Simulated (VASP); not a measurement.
Input of a VASP 6.6.1 run:

Contents of INCAR:

```
SYSTEM = Cl
PREC = Accurate
ENCUT = 400
EDIFF = 1E-6
ISMEAR = 0
SIGMA = 0.01
LREAL = .False.
LASPH = .True.
NELM = 120
ALGO = Normal
ISIF = 2
LWAVE = .False.
LCHARG = .True.
GGA = PS
LELF = .True.
LVHAR = .True.
NBANDS = 14
GGA_COMPAT = .False.
NELMDL = -8
```

KPOINTS

```
Automatic mesh
0
Gamma
  1 1 1
  0 0 0
```

Contents of POSCAR:

```
Cl
1.0
   12.0000000000      0.0000000000      0.0000000000
    0.0000000000     12.2000000000      0.0000000000
    0.0000000000      0.0000000000     12.4000000000
Cl
2
Direct
    0.5000000000      0.5000000000      0.4198128793
    0.5000000000      0.5000000000      0.5801871207
```

Potentials or basis: VASP PAW PBE potentials, release 64 (Cl).

Launch:

```console
$ cat potpaw_PBE.64/Cl/POTCAR > POTCAR
$ mpirun -np 1 vasp_gam > vasp.out
```

Q: Estimate the largest force.

A: 0.168 eV/Å.

Q: Estimate the gap between the frontier levels.

A: 3.06 eV.

Forces on the atoms (eV/Å):
```
Cl   0.000  0.000  0.168
Cl   0.000  0.000 -0.168
```

Caveat: the PAW data sets were made with another functional, which shifts forces and pressure a little.

The PBEsol single point behind this (2 atoms in its input) took 2.9 min of wall time on one MPI rank of Intel Xeon 8481C. The host was shared with other jobs, which can slow a run.
